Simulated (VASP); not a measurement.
Here is a VASP 6.6.1 calculation.

File INCAR:

```
ALGO     = Normal         # electronic algorithm
EDIFF    = 1E-6           # SCF threshold, eV
ENCUT    = 500            # plane-wave cutoff, eV
GGA      = PE             # functional
GGA_COMPAT= False        
ISIF     = 2              # what is computed and relaxed
ISMEAR   = 0              # smearing method
LASPH    = True           # aspherical terms in the spheres
LCHARG   = False          # write CHGCAR
LREAL    = False          # projectors in reciprocal space
LWAVE    = False          # write WAVECAR
NBANDS   = 12             # bands
NELM     = 120            # most SCF steps
PREC     = Accurate       # precision mode
SIGMA    = 0.1            # smearing width, eV
```

Contents of KPOINTS:

```
k-points
0
Gamma
  18 18 18
```

Contents of POSCAR:

```
Nb
1.0
   -1.6555335909      1.6555335909      1.6555335909
    1.6555335909     -1.6555335909      1.6555335909
    1.6555335909      1.6555335909     -1.6555335909
Nb
1
Direct
    0.0000000000      0.0000000000      0.0000000000
```

Potentials or basis: VASP PAW PBE potentials, release 64 (Nb_sv).

Command:

```sh
$ cat potpaw_PBE.64/Nb_sv/POTCAR > POTCAR
$ mpirun -np 1 vasp_std > vasp.out
```

Task: Estimate the pressure.

Result: -0.4 GPa.

Task: Estimate the band gap on the k mesh.

Result: Zero (an odd number of electrons rules out a gap without spin polarisation).

The PBE single point behind this needed 66 s (wall time) on one MPI rank of Intel Xeon 8481C. The host was shared with other jobs, which can slow a run.
